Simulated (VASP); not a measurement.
# Na2LiSCl: single point with PBE+D3(BJ)

Na2LiSCl:

```xyz
20
Lattice="7.4085 0.0137 0.1667 0.0137 7.2541 0.1095 0.1667 0.1095 7.7223" Properties=species:S:1:pos:R:3 pbc="T T T"
Na    7.5520    7.1564    5.2619
Na    0.4627    5.0939    2.0229
Na    5.0780    5.4763    0.3602
Na    1.3072    1.4002    2.0698
Na    6.3094    2.4276    7.3582
Na    3.7600    3.2937    5.3090
Na    3.0211    7.6119    6.1543
Na    5.0023    6.1197    3.7393
S     1.4179    2.4000    4.5193
S     5.3518    3.7238    2.4251
S     2.3333    5.7493    4.2648
S     5.2466    1.0908    5.1233
Li    4.6867    1.5775    2.8572
Li    1.0136    4.3860    5.8662
Li    6.5387    2.8088    4.1579
Li    2.9333    4.0076    2.7987
Cl    3.8015    0.1956    1.0052
Cl    6.1350    4.6801    5.9525
Cl    0.0664    7.0944    0.4275
Cl    1.8539    3.6931    0.4327
```

```yaml
Program: VASP 6.6.1
Task: single point
Functional: PBE
Dispersion: D3(BJ)
Potentials_or_basis: VASP PAW PBE potentials, release 64 (Na_pv, S, Li_sv, Cl)
Cutoff: 520 eV
k_mesh: 1 × 1 × 1, shifted
Occupations: fermi-dirac, width 0.05 eV
Spin: no spin polarisation
```

| Item | Value |
| --- | --- |
| Largest force | 0.915 eV/Å |
| Dispersion energy per atom | -0.231 eV |

Forces on the atoms (eV/Å):
```
Na   0.424  0.217  0.251
Na  -0.017 -0.021  0.500
Na   0.006 -0.002  0.263
Na   0.339 -0.210 -0.138
Na   0.069 -0.557  0.315
Na  -0.102  0.416  0.134
Na  -0.587 -0.090  0.123
Na  -0.503 -0.183  0.034
S   -0.214 -0.222 -0.235
S    0.081  0.168 -0.556
S   -0.347 -0.030  0.101
S    0.373  0.170 -0.459
Li  -0.330 -0.124 -0.110
Li   0.611 -0.209 -0.388
Li   0.397  0.022  0.454
Li  -0.069 -0.002 -0.017
Cl  -0.223  0.737  0.494
Cl   0.022 -0.075 -0.374
Cl  -0.162  0.254 -0.164
Cl   0.231 -0.258 -0.228
```

Levels at points of the mesh, in eV from the Fermi level:
| k point | band 57 | band 58 | band 59 | band 60 | band 61 | band 62 | band 63 | band 64 |
| --- | --- | --- | --- | --- | --- | --- | --- | --- |
| (0.25, 0.25, 0.25) | -2.20 | -2.13 | -1.88 | -1.19 | 1.52 | 2.34 | 2.71 | 2.87 |

Run time: 55 s on 1 thread of AMD EPYC 9R45 96-Core Processor (Zen 5), on a shared host, peak memory 0.44 GiB.

Caveat: the k points lie up to 0.87 Å⁻¹ apart, too coarse for converged energies, forces and pressures; the atoms stand as in a frame of molecular dynamics.
